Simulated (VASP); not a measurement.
# FeO (P1) in VASP: notebook, part 2 of 2

VASP 6.6.1.

### Step 5. Single point, PBE+D3(BJ)+U, collinear spin, ferromagnetic start

This run uses another cell than the first one, of 10.28 Å³/atom.

INCAR reads:

```
ALGO     = Normal         # electronic algorithm
EDIFF    = 1E-6           # SCF threshold, eV
ENCUT    = 700            # plane-wave cutoff, eV
GGA      = PE             # functional
GGA_COMPAT= F            
ISIF     = 2              # what is computed and relaxed
ISMEAR   = -1             # smearing method
ISPIN    = 2              # spin polarisation
IVDW     = 12             # dispersion correction
LASPH    = T              # aspherical terms in the spheres
LCHARG   = F              # write CHGCAR
LDAU     = T              # DFT+U
LDAUJ    = 0.9 0        
LDAUL    = 2 -1           # shell
LDAUPRINT= 1            
LDAUTYPE = 1            
LDAUU    = 6.9 0          # U, eV
LMAXMIX  = 4              # l up to which the mixer works
LORBIT   = 11             # projections on sites
LREAL    = F              # projectors in reciprocal space
LWAVE    = F              # write WAVECAR
MAGMOM   = 3.5 0          # initial moments
NBANDS   = 22             # bands
NELM     = 200            # most SCF steps
PREC     = Accurate       # precision mode
SIGMA    = 0.05           # smearing width, eV
```

KPOINTS reads:

```
k-points
0
Gamma
  6 6 6
```

POSCAR reads:

```
FeO
1.0
   -0.0031048080      2.1516319466      2.0610034994
    2.2097847010     -0.0481295157      2.1060282071
    2.2152755190      2.2021474723     -0.0536203337
Fe O
1 1
Direct
    0.0023800000      0.9908100000      0.0022500000
    0.5002700000      0.4862600000      0.5066600000
```

Command:

```
$ cat potpaw_PBE.64/Fe_sv/POTCAR potpaw_PBE.64/O/POTCAR > POTCAR
$ mpirun -np 1 vasp_std > vasp.out
```

It took 3.5 min on 1 thread of Intel Xeon 6975P-C (Granite Rapids), shared host; peak memory 0.27 GiB.

Results (log left out):

```yaml
Free_energy: -12.1517 eV
Pressure: -3.0 GPa
Largest_force: 0.123 eV/Å
Band_gap_on_the_k_mesh: zero (filled and empty bands overlap)
Net_moment: 4.01 μB per cell
Site_moments: Fe +3.69; O +0.18 μB
Valence_electrons_inside_the_program's_atomic_spheres: Fe 13.63; O 5.01
Dispersion_energy_per_atom: -0.194 eV
```

Forces in eV/Å, atoms in the order of the input:
```
Fe   0.000  0.031 -0.119
O    0.000 -0.031  0.119
```

Stress tensor (GPa, compression positive):
```
-6.32 -0.10  0.28
-0.10 -5.36  1.13
 0.28  1.13  2.75
```

Levels at points of the mesh, in eV from the Fermi level:
Spin up:
| k point | band 9 | band 10 | band 11 | band 12 | band 13 | band 14 | band 15 | band 16 | band 17 | band 18 |
| --- | --- | --- | --- | --- | --- | --- | --- | --- | --- | --- |
| (0.00, 0.00, 0.00) | -6.27 | -6.08 | -4.12 | -3.95 | -3.79 | -0.48 | 14.72 | 14.95 | 15.91 | 16.40 |
| (0.50, 0.00, 0.00) | -6.50 | -5.65 | -4.47 | -2.11 | -1.74 | 3.40 | 8.03 | 11.08 | 11.97 | 18.03 |
| (0.00, 0.50, 0.00) | -5.95 | -5.74 | -4.89 | -2.17 | -1.77 | 3.57 | 7.59 | 11.47 | 12.86 | 18.36 |
| (0.50, 0.50, 0.00) | -5.85 | -5.76 | -5.26 | -5.22 | -5.14 | 4.56 | 8.56 | 9.03 | 13.47 | 13.76 |
| (0.00, 0.00, 0.50) | -5.94 | -5.75 | -4.91 | -2.16 | -1.77 | 3.60 | 7.53 | 11.54 | 12.93 | 18.41 |
| (0.50, 0.00, 0.50) | -5.87 | -5.81 | -5.20 | -5.12 | -4.97 | 4.52 | 8.05 | 9.57 | 13.60 | 14.59 |
| (0.00, 0.50, 0.50) | -6.31 | -6.01 | -5.51 | -5.32 | -4.77 | 4.52 | 7.94 | 9.95 | 13.52 | 14.79 |
| (0.50, 0.50, 0.50) | -6.50 | -5.65 | -4.47 | -2.11 | -1.74 | 3.39 | 8.06 | 11.07 | 11.89 | 17.99 |
Spin down:
| k point | band 7 | band 8 | band 9 | band 10 | band 11 | band 12 |
| --- | --- | --- | --- | --- | --- | --- |
| (0.00, 0.00, 0.00) | -3.59 | -3.46 | -1.18 | -0.57 | 0.19 | 1.26 |
| (0.50, 0.00, 0.00) | -5.20 | -5.16 | 0.44 | 0.63 | 2.67 | 3.73 |
| (0.00, 0.50, 0.00) | -5.05 | -4.81 | -0.07 | 0.46 | 2.70 | 3.95 |
| (0.50, 0.50, 0.00) | -4.89 | -4.87 | -1.70 | 0.28 | 2.31 | 2.89 |
| (0.00, 0.00, 0.50) | -5.01 | -4.80 | -0.06 | 0.45 | 2.67 | 3.98 |
| (0.50, 0.00, 0.50) | -4.89 | -4.60 | -1.59 | 0.30 | 2.14 | 2.75 |
| (0.00, 0.50, 0.50) | -4.98 | -4.42 | -2.33 | 0.75 | 2.64 | 3.16 |
| (0.50, 0.50, 0.50) | -5.23 | -5.17 | 0.45 | 0.63 | 2.68 | 3.71 |

Eigenvalues of the final occupation matrices:
```csv
site,spin,trace,eigenvalues
site 1 d,1,4.61,0.91 0.91 0.91 0.94 0.94
site 1 d,2,0.94,0.04 0.05 0.06 0.36 0.44
```

Caveat: the k points lie up to 0.42 Å⁻¹ apart, too coarse for converged energies and pressures of a metal; three body term missing; a cell with one magnetic atom can't hold antiferromagnetic order, which such compounds often take.

### Step 6. Single point, PBE+D3(BJ)+U, collinear spin, ferromagnetic start

INCAR reads:

```
PREC = Accurate ; ENCUT = 700
EDIFF = 1E-6 ; ISMEAR = -1
SIGMA = 0.05 ; LREAL = False
LASPH = True ; NELM = 200
ALGO = Normal ; ISIF = 2
LWAVE = False ; LCHARG = False
ISPIN = 2 ; MAGMOM = 3.5 0
LORBIT = 11 ; LMAXMIX = 4
LDAU = True ; LDAUTYPE = 1
LDAUL = 2 -1 ; LDAUU = 6.9 0
LDAUJ = 0.9 0 ; LDAUPRINT = 1
GGA = PE ; IVDW = 12
NBANDS = 22 ; GGA_COMPAT = False
```

KPOINTS reads:

```
regular mesh
0
Gamma
  6 6 6
```

POSCAR reads:

```
FeO
1.0
   -0.0031100000      2.1552300000      2.0644500000
    2.2134800000     -0.0482100000      2.1095500000
    2.2189800000      2.2058300000     -0.0537100000
Fe O
1 1
Direct
    0.0023800000      0.9908100000      0.0022500000
    0.4993039751      0.4853327485      0.5075835993
```

Potentials or basis: VASP PAW PBE potentials, release 64 (Fe_sv, O).

Command:

```
$ cat potpaw_PBE.64/Fe_sv/POTCAR potpaw_PBE.64/O/POTCAR > POTCAR
$ mpirun -np 1 vasp_std > vasp.out
```

It took 9.4 min on 1 thread of AMD EPYC 7R43 (Zen 3), shared host; peak memory 0.23 GiB.

Results (log left out):

```
Free energy                                           : -12.1495 eV
Pressure                                              : -3.8 GPa
Largest force                                         : 0.152 eV/Å
Band gap on the k mesh                                : zero (filled and empty bands overlap)
Net moment                                            : 4.01 μB per cell
Site moments                                          : Fe +3.69; O +0.18 μB
Valence electrons inside the program's atomic spheres : Fe 13.63; O 5.01
Dispersion energy per atom                            : -0.193 eV
```

Forces on the atoms (eV/Å):
```
Fe   0.000  0.032 -0.149
O    0.000 -0.032  0.149
```

Stress tensor (GPa, compression positive):
```
-7.05 -0.07  0.29
-0.07 -6.11  1.15
 0.29  1.15  1.77
```

Levels at points of the mesh, in eV from the Fermi level:
Spin up:
```csv
k point,band 11,band 12,band 13,band 14,band 15,band 16
"(0.00, 0.00, 0.00)",-4.10,-3.93,-3.77,-0.50,14.70,14.92
"(0.50, 0.00, 0.00)",-4.47,-2.11,-1.75,3.39,7.99,11.05
"(0.00, 0.50, 0.00)",-4.89,-2.17,-1.77,3.56,7.54,11.44
"(0.50, 0.50, 0.00)",-5.23,-5.20,-5.14,4.53,8.53,9.02
"(0.00, 0.00, 0.50)",-4.91,-2.17,-1.77,3.59,7.49,11.51
"(0.50, 0.00, 0.50)",-5.17,-5.12,-4.94,4.49,8.02,9.55
"(0.00, 0.50, 0.50)",-5.51,-5.29,-4.74,4.48,7.91,9.92
"(0.50, 0.50, 0.50)",-4.47,-2.11,-1.75,3.38,8.02,11.04
```
Spin down:
```tsv
k point	band 6	band 7	band 8	band 9	band 10	band 11	band 12	band 13
(0.00, 0.00, 0.00)	-3.79	-3.57	-3.44	-1.17	-0.56	0.17	1.28	1.93
(0.50, 0.00, 0.00)	-8.18	-5.17	-5.13	0.44	0.63	2.67	3.71	4.09
(0.00, 0.50, 0.00)	-8.22	-5.02	-4.78	-0.06	0.46	2.70	3.93	4.12
(0.50, 0.50, 0.00)	-7.09	-4.86	-4.84	-1.68	0.27	2.31	2.89	3.30
(0.00, 0.00, 0.50)	-8.24	-4.98	-4.77	-0.06	0.44	2.68	3.96	4.11
(0.50, 0.00, 0.50)	-7.20	-4.86	-4.58	-1.57	0.29	2.14	2.75	3.38
(0.00, 0.50, 0.50)	-7.24	-4.95	-4.40	-2.31	0.74	2.64	3.16	3.20
(0.50, 0.50, 0.50)	-8.17	-5.20	-5.13	0.44	0.62	2.69	3.70	4.09
```

Eigenvalues of the final occupation matrices:
```tsv
site	spin	trace	eigenvalues
site 1 d	1	4.61	0.91 0.91 0.91 0.94 0.94
site 1 d	2	0.94	0.04 0.05 0.06 0.36 0.44
```

Caveat: the k points lie up to 0.42 Å⁻¹ apart, too coarse for converged energies and pressures of a metal; three body term missing; a cell with one magnetic atom can't hold antiferromagnetic order, which such compounds often take. The state reached can hang on the start; a lower one may exist.

### Step 7. The runs side by side

| cell | gap on the mesh (eV) | pressure (GPa) | moment (μB) | largest force (eV/Å) |
| --- | --- | --- | --- | --- |
| a = 2.984, b = 3.058, c = 3.129 Å, angles 60.6, 60.2, 62.3°, 2 atoms, atomic positions A | none | -3.8 | 4.01 | 0.02 |
| a = 2.984, b = 3.058, c = 3.129 Å, angles 60.6, 60.2, 62.3°, 2 atoms, atomic positions B | none | -3.8 | 4.01 | 0.12 |
| a = 2.984, b = 3.058, c = 3.129 Å, angles 60.6, 60.2, 62.3°, 2 atoms, atomic positions C | none | -3.8 | 4.01 | 0.09 |
| a = 2.979, b = 3.053, c = 3.124 Å, angles 60.6, 60.2, 62.3°, 2 atoms, atomic positions B | none | -3.0 | 4.01 | 0.12 |
| a = 2.984, b = 3.058, c = 3.129 Å, angles 60.6, 60.2, 62.3°, 2 atoms, atomic positions D | none | -3.8 | 4.01 | 0.15 |

Alike in all rows: task single point; level PBE+D3(BJ)+U; potentials or basis VASP PAW PBE potentials, release 64 (Fe_sv, O); spin collinear, ferromagnetic start; Fe d U = 6.9 eV, J = 0.9 eV; k mesh 6 × 6 × 6; cutoff (eV) 700; smearing fermi-dirac 0.05 eV.

Caveats: all runs use coarse meshes; three body term missing; a cell with one magnetic atom can't hold antiferromagnetic order, which such compounds often take.

Absolute energies hang on the potentials; compare differences alone.
